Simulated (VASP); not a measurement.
# Li3SeF (Pm-3m) in VASP: further runs

Runs on Li3SeF. Level: PBE. Tasks: single point.

All numbers are computed with VASP 6.6.1; they aren't measurements. Logs are shortened: lines on timing, memory, paths and dates and some standing lists are left out, and cuts for length are marked.

### 1 The cell of the first run

It takes space group Pm-3m (No. 221, cubic). The conventional cell has a = 4.012 Å, b = 4.012 Å, c = 4.012 Å, α = 90.00°, β = 90.00°, γ = 90.00°. Li (site symmetry 4/mmm) has 2 F at 2.01 Å within 2.7 Å. Within 3.7 Å of Se (site symmetry m-3m) lie 12 Li at 2.84 Å and 8 F at 3.47 Å. Within 2.7 Å of F (site symmetry m-3m) lie 6 Li at 2.01 Å.

### 2 Single point, PBE

File INCAR:

```
ALGO     = Normal         # electronic algorithm
EDIFF    = 1E-6           # SCF threshold, eV
ENCUT    = 520            # plane-wave cutoff, eV
GGA      = PE             # functional
ISIF     = 2              # what is computed and relaxed
ISMEAR   = 0              # smearing method
LASPH    = T              # aspherical terms in the spheres
LCHARG   = T              # write CHGCAR
LELF     = T              # ELF
LREAL    = F              # projectors in reciprocal space
LVHAR    = T            
LWAVE    = F              # write WAVECAR
NBANDS   = 19             # bands
NELM     = 100            # most SCF steps
PREC     = Accurate       # precision mode
SIGMA    = 0.1            # smearing width, eV
```

File KPOINTS:

```
k-points
0
Gamma
  4 4 4
```

File POSCAR:

```
Li3SeF
1.0
    4.0118173300      0.0000000000      0.0000000000
    0.0000000000      4.0118173300      0.0000000000
    0.0000000000      0.0000000000      4.0118173300
Li Se F
3 1 1
Direct
    0.5000000000      0.0000000000      0.0000000000
    0.0000000000      0.5000000000      0.0000000000
    0.0000000000      0.0000000000      0.5000000000
    0.5000000000      0.5000000000      0.5000000000
    0.0000000000      0.0000000000      0.0000000000
```

Potentials or basis: VASP PAW PBE potentials, release 64 (Li_sv, Se, F).

On the command line:

```
$ cat potpaw_PBE.64/Li_sv/POTCAR potpaw_PBE.64/Se/POTCAR potpaw_PBE.64/F/POTCAR > POTCAR
$ mpirun -np 1 vasp_std > vasp.out
```

OUTCAR:

```text
EDIFF = 1E-6
   ENCUT = 520
   GGA = PE
   ISIF = 2
   ISMEAR = 0
   LASPH = T
   LREAL = F
   NELM = 100
   PREC = Accurate

 ion  position               nearest neighbor table
   1  0.500  0.000  0.000-   5 2.01   5 2.01
   2  0.000  0.500  0.000-   5 2.01   5 2.01
   3  0.000  0.000  0.500-   5 2.01   5 2.01
   4  0.500  0.500  0.500-
   5  0.000  0.000  0.000-   1 2.01   2 2.01   3 2.01   3 2.01   2 2.01   1 2.01

  LATTYP: Found a simple cubic cell.
 ALAT       =     4.0118173300

  Lattice vectors:

 A1 = (   4.0118173300,   0.0000000000,   0.0000000000)
 A2 = (   0.0000000000,   4.0118173300,   0.0000000000)
 A3 = (   0.0000000000,   0.0000000000,   4.0118173300)

Analysis of symmetry for initial positions (statically):
=====================================================================
 Subroutine PRICEL returns:
 Original cell was already a primitive cell.

 Routine SETGRP: Setting up the symmetry group for a
 simple cubic supercell.

 Subroutine GETGRP returns: Found 48 space group operations
 (whereof 48 operations were pure point group operations)
 out of a pool of 48 trial point group operations.

The static configuration has the point symmetry O_h .

Analysis of symmetry for dynamics (positions and initial velocities):
=====================================================================
 Subroutine PRICEL returns:
 Original cell was already a primitive cell.

 Routine SETGRP: Setting up the symmetry group for a
 simple cubic supercell.

 Subroutine GETGRP returns: Found 48 space group operations
 (whereof 48 operations were pure point group operations)
 out of a pool of 48 trial point group operations.

The dynamic configuration has the point symmetry O_h .

 Subroutine INISYM returns: Found 48 space group operations
 (whereof 48 operations are pure point group operations),
 and found     1 'primitive' translations

----------------------------------------------------------------------------------------

                                     Primitive cell

  volume of cell :      64.5689

  direct lattice vectors                    reciprocal lattice vectors
     4.011817330  0.000000000  0.000000000     0.249263592  0.000000000  0.000000000
     0.000000000  4.011817330  0.000000000     0.000000000  0.249263592  0.000000000
[... 76 lines left out ...]
   EDIFF  = 0.1E-05   stopping-criterion for ELM
   LREAL  =      F    real-space projection
   EDIFFG = 0.1E-04   stopping-criterion for IOM
   NSW    =      0    number of steps for IOM
   IBRION =     -1    ionic relax: 0-MD 1-quasi-New 2-CG
   NFREE  =      0    steps in history (QN), initial steepest desc. (CG)
   ISIF   =      2    stress and relaxation
   ISYM   =      2    0-nonsym 1-usesym 2-fastsym
   POTIM  = 0.5000    time-step for ionic-motion
   TEBEG  =    0.0;   TEEND  =   0.0 temperature during run
   PSTRESS=    0.0 pullay stress
   NELECT =      22.0000    total number of electrons
   NUPDOWN=      -1.0000    fix difference up-down
   EMIN   =  10.00;   EMAX   =-10.00  energy-range for DOS
   EFERMI =   0.00;   METHOD = LEGACY
   ISMEAR =     0;   SIGMA  =   0.10  broadening in eV -4-tet -1-fermi 0-gaus
   EFERMI_NEDOS =   21; number of points for ismear=-14 and -15
   IALGO  =     38    algorithm
   IMIX   =      4    mixing-type and parameters
     AMIX     =   0.40;   BMIX     =  1.00
     AMIX_MAG =   1.60;   BMIX_MAG =  1.00
  volume/ion in A,a.u.               =      12.91        87.15
  Fermi-wavevector in a.u.,A,eV,Ry     =   1.143426  2.160761 17.788557  1.307422
  Thomas-Fermi vector in A             =   2.280121
   LORBIT       =      0    0 simple, 1 ext, 2 COOP (PROOUT), +10 PAW based schemes
   GGA     = PE    functional components
   LHFCALC =     F    Hartree Fock is set to
   AEXX    =    0.0000 exact exchange contribution
   IVDW    =     0    specifies the selected vdW correction
   LEPSILON=     F    determine dielectric tensor
   LRPA    =     F    only Hartree local field effects (RPA)
 non-spin polarized calculation
 Gauss-broadening in eV      SIGMA  =   0.10
  energy-cutoff  :      520.00
  volume of cell :       64.57
 maximum number of plane-waves:      1763
 NGX is ok and might be reduce to    30

 number of electron      21.9999953 magnetization

 Free energy of the ion-electron system (eV)
  ---------------------------------------------------
  ext. energy  EPLUGINS =         0.00000000
  ---------------------------------------------------
  free energy    TOTEN  =       -20.47491284 eV

  energy without entropy =      -20.47491284  energy(sigma->0) =      -20.47491284

 E-fermi :   3.1308     XC(G=0):  -9.1650

 val. band max:        2.5569699663   @ k =   0.5000   0.5000   0.0000
 cond. band min:       6.2306821142   @ k =   0.0000   0.0000   0.0000
 fundamental gap:      3.6737121479
 Fermi energy:         3.1307525921

 k-point     1 :       0.0000    0.0000    0.0000
  band No.  band energies     occupation
      1     -42.9619      2.00000
      2     -42.9128      2.00000
      3     -42.9128      2.00000
      4     -21.5406      2.00000
      5      -9.0229      2.00000
      6      -3.5570      2.00000
[... 197 lines left out ...]
      6      -3.2346      2.00000
[... 11 lines left out ...]
     18      12.3539      0.00000
     19      17.3507      0.00000

------------------------ aborting loop because EDIFF is reached ----------------------------------------

  FORCE on cell =-STRESS in cart. coord.  units (eV):
  Direction    XX          YY          ZZ          XY          YZ          ZX
  --------------------------------------------------------------------------------------
  -------------------------------------------------------------------------------------
  Total       -0.2354360     -0.2354360     -0.2354360      0.0000000     -0.0000000     -0.0000000
  in kB       -5.8419797     -5.8419797     -5.8419797      0.0000000     -0.0000000     -0.0000000
  external PRESSURE =      -5.8419797 kB  Pullay stress =       0.0000000 kB

 VOLUME and BASIS-vectors are now :
 -----------------------------------------------------------------------------
  energy-cutoff  :      520.00
  volume of cell :       64.57
      direct lattice vectors                 reciprocal lattice vectors
     4.011817330  0.000000000  0.000000000     0.249263592  0.000000000  0.000000000
     0.000000000  4.011817330  0.000000000     0.000000000  0.249263592  0.000000000
     0.000000000  0.000000000  4.011817330     0.000000000  0.000000000  0.249263592

 POSITION                                       TOTAL-FORCE (eV/Angst)
 -----------------------------------------------------------------------------------
      2.00591      0.00000      0.00000         0.000000      0.000000      0.000000
      0.00000      2.00591      0.00000         0.000000      0.000000      0.000000
      0.00000      0.00000      2.00591         0.000000      0.000000      0.000000
      2.00591      2.00591      2.00591         0.000000      0.000000      0.000000
      0.00000      0.00000      0.00000         0.000000      0.000000      0.000000
 -----------------------------------------------------------------------------------
    total drift:                                0.000000     -0.000000      0.000000

  FREE ENERGIE OF THE ION-ELECTRON SYSTEM (eV)
  ---------------------------------------------------
  free  energy   TOTEN  =       -20.4749128409 eV

  energy  without entropy=      -20.4749128409  energy(sigma->0) =      -20.47491284
```

OSZICAR:

```text
N       E                     dE             d eps       ncg     rms          rms(c)
DAV:   1     0.112638120444E+03    0.11264E+03   -0.98350E+03   380   0.117E+03
DAV:   2    -0.700709932833E+01   -0.11965E+03   -0.11646E+03   439   0.272E+02
DAV:   3    -0.210210474091E+02   -0.14014E+02   -0.13927E+02   733   0.619E+01
DAV:   4    -0.212605290187E+02   -0.23948E+00   -0.23920E+00   476   0.109E+01
DAV:   5    -0.212663695757E+02   -0.58406E-02   -0.58398E-02   553   0.119E+00    0.563E+00
DAV:   6    -0.204833554221E+02    0.78301E+00   -0.21298E+00   420   0.946E+00    0.224E+00
DAV:   7    -0.204788836166E+02    0.44718E-02   -0.23403E-01   557   0.230E+00    0.145E+00
DAV:   8    -0.204767076184E+02    0.21760E-02   -0.64505E-02   525   0.191E+00    0.377E-01
DAV:   9    -0.204749425023E+02    0.17651E-02   -0.18744E-02   492   0.990E-01    0.161E-01
DAV:  10    -0.204748513718E+02    0.91130E-04   -0.24273E-03   473   0.359E-01    0.518E-02
DAV:  11    -0.204749162301E+02   -0.64858E-04   -0.14072E-04   453   0.859E-02    0.176E-02
DAV:  12    -0.204749130938E+02    0.31363E-05   -0.11719E-05   519   0.271E-02    0.549E-03
DAV:  13    -0.204749128409E+02    0.25288E-06   -0.12500E-06   357   0.846E-03
   1 F= -.20474913E+02 E0= -.20474913E+02  d E =-.133119E-16
```

stdout:

```text
POSCAR found type information on POSCAR LiSeF
 POSCAR found :  3 types and       5 ions
 scaLAPACK will be used
 LDA part: xc-table for (Slater+PW92), standard interpolation
 POSCAR, INCAR and KPOINTS ok, starting setup
 FFT: planning ... GRIDC
 FFT: planning ... GRID_SOFT
 FFT: planning ... GRID
 WAVECAR not read
 entering main loop
```

Wall time 13 s (1 thread of Intel Xeon Platinum 8259CL at 2.50GHz (Skylake/Cascade Lake), shared host); peak memory 0.17 GiB.

What came out:

| Item | Value |
| --- | --- |
| Free energy | -20.4749 eV |
| Band gap on the k mesh | 3.67 eV (least direct gap 4.02 eV) |

Caveat: the cutoff is under 1.25 times the usual one of these potentials, so pressure, stress and relaxed cells hold a basis-set (Pulay) error. A k mesh can miss the band edges.

### 3 Single point, PBE

This run uses another cell than the first one, of 12.77 Å³/atom.

File INCAR:

```
ALGO     = Normal         # electronic algorithm
EDIFF    = 1E-7           # SCF threshold, eV
ENCUT    = 520            # plane-wave cutoff, eV
GGA      = PE             # functional
ISIF     = 2              # what is computed and relaxed
ISMEAR   = 0              # smearing method
LASPH    = T              # aspherical terms in the spheres
LCHARG   = F              # write CHGCAR
LREAL    = F              # projectors in reciprocal space
LWAVE    = F              # write WAVECAR
NBANDS   = 19             # bands
NELM     = 60             # most SCF steps
PREC     = Accurate       # precision mode
SIGMA    = 0.02           # smearing width, eV
```

File KPOINTS:

```
k-points
0
Gamma
  6 6 6
```

Changes to POSCAR since step 2:

```diff
@@ -2,5 +2,5 @@
 1.0
-    4.0118173300      0.0000000000      0.0000000000
-    0.0000000000      4.0118173300      0.0000000000
-    0.0000000000      0.0000000000      4.0118173300
+    3.9965616007      0.0000000000      0.0000000000
+    0.0000000000      3.9965616007      0.0000000000
+    0.0000000000      0.0000000000      3.9965616007
 Li Se F
```

Potentials or basis: VASP PAW PBE potentials, release 64 (Li_sv, Se, F).

On the command line:

```
$ cat potpaw_PBE.64/Li_sv/POTCAR potpaw_PBE.64/Se/POTCAR potpaw_PBE.64/F/POTCAR > POTCAR
$ mpirun -np 1 vasp_std > vasp.out
```

OUTCAR:

```text
EDIFF = 1E-7
   ENCUT = 520
   GGA = PE
   ISIF = 2
   ISMEAR = 0
   LASPH = T
   LREAL = F
   NELM = 60
   PREC = Accurate

 ion  position               nearest neighbor table
   1  0.500  0.000  0.000-   5 2.00   5 2.00
   2  0.000  0.500  0.000-   5 2.00   5 2.00
   3  0.000  0.000  0.500-   5 2.00   5 2.00
   4  0.500  0.500  0.500-
   5  0.000  0.000  0.000-   1 2.00   2 2.00   3 2.00   3 2.00   2 2.00   1 2.00

  LATTYP: Found a simple cubic cell.
 ALAT       =     3.9965616007

  Lattice vectors:

 A1 = (   3.9965616007,   0.0000000000,   0.0000000000)
 A2 = (   0.0000000000,   3.9965616007,   0.0000000000)
 A3 = (   0.0000000000,   0.0000000000,   3.9965616007)

Analysis of symmetry for initial positions (statically):
=====================================================================
 Subroutine PRICEL returns:
 Original cell was already a primitive cell.

 Routine SETGRP: Setting up the symmetry group for a
 simple cubic supercell.

[... 167 lines left out ...]

 E-fermi :   2.7150     XC(G=0):  -9.2144

 val. band max:        2.6228128463   @ k =   0.5000   0.5000   0.0000
 cond. band min:       6.3806475324   @ k =   0.0000   0.0000   0.0000
 fundamental gap:      3.7578346862
 Fermi energy:         2.7149575182

 k-point     1 :       0.0000    0.0000    0.0000
  band No.  band energies     occupation
      1     -42.8634      2.00000
      2     -42.8120      2.00000
      3     -42.8120      2.00000
      4     -21.4918      2.00000
      5      -8.9923      2.00000
      6      -3.5162      2.00000
[... 417 lines left out ...]
      6      -3.1840      2.00000
[... 11 lines left out ...]
     18      12.5129      0.00000
     19      17.5186      0.00000

------------------------ aborting loop because EDIFF is reached ----------------------------------------

  FORCE on cell =-STRESS in cart. coord.  units (eV):
  Direction    XX          YY          ZZ          XY          YZ          ZX
  --------------------------------------------------------------------------------------
  -------------------------------------------------------------------------------------
  Total       -0.0676101     -0.0676101     -0.0676101      0.0000000      0.0000000     -0.0000000
  in kB       -1.6969244     -1.6969244     -1.6969244      0.0000000      0.0000000     -0.0000000
  external PRESSURE =      -1.6969244 kB  Pullay stress =       0.0000000 kB

 VOLUME and BASIS-vectors are now :
 -----------------------------------------------------------------------------
  energy-cutoff  :      520.00
  volume of cell :       63.84
      direct lattice vectors                 reciprocal lattice vectors
     3.996561601  0.000000000  0.000000000     0.250215085  0.000000000  0.000000000
     0.000000000  3.996561601  0.000000000     0.000000000  0.250215085  0.000000000
     0.000000000  0.000000000  3.996561601     0.000000000  0.000000000  0.250215085

 POSITION                                       TOTAL-FORCE (eV/Angst)
 -----------------------------------------------------------------------------------
      1.99828      0.00000      0.00000         0.000000      0.000000      0.000000
      0.00000      1.99828      0.00000         0.000000      0.000000      0.000000
      0.00000      0.00000      1.99828         0.000000      0.000000      0.000000
      1.99828      1.99828      1.99828         0.000000      0.000000      0.000000
      0.00000      0.00000      0.00000         0.000000      0.000000      0.000000
 -----------------------------------------------------------------------------------
    total drift:                                0.000000     -0.000000      0.000000

  FREE ENERGIE OF THE ION-ELECTRON SYSTEM (eV)
  ---------------------------------------------------
  free  energy   TOTEN  =       -20.4978820084 eV

  energy  without entropy=      -20.4978820084  energy(sigma->0) =      -20.49788201
```

stdout:

```text
POSCAR found type information on POSCAR LiSeF
 POSCAR found :  3 types and       5 ions
 scaLAPACK will be used
 LDA part: xc-table for (Slater+PW92), standard interpolation
 POSCAR, INCAR and KPOINTS ok, starting setup
 FFT: planning ... GRIDC
 FFT: planning ... GRID_SOFT
 FFT: planning ... GRID
 WAVECAR not read
 entering main loop
```

Wall time 26 s (1 thread of Intel Xeon Platinum 8259CL at 2.50GHz (Skylake/Cascade Lake), shared host); peak memory 0.17 GiB.

Results:

- Free energy: -20.4979 eV
- Band gap on the k mesh: 3.76 eV (least direct gap 4.06 eV)

Caveat: the cutoff is under 1.25 times the usual one of these potentials, so pressure, stress and relaxed cells hold a basis-set (Pulay) error. A k mesh can miss the band edges.
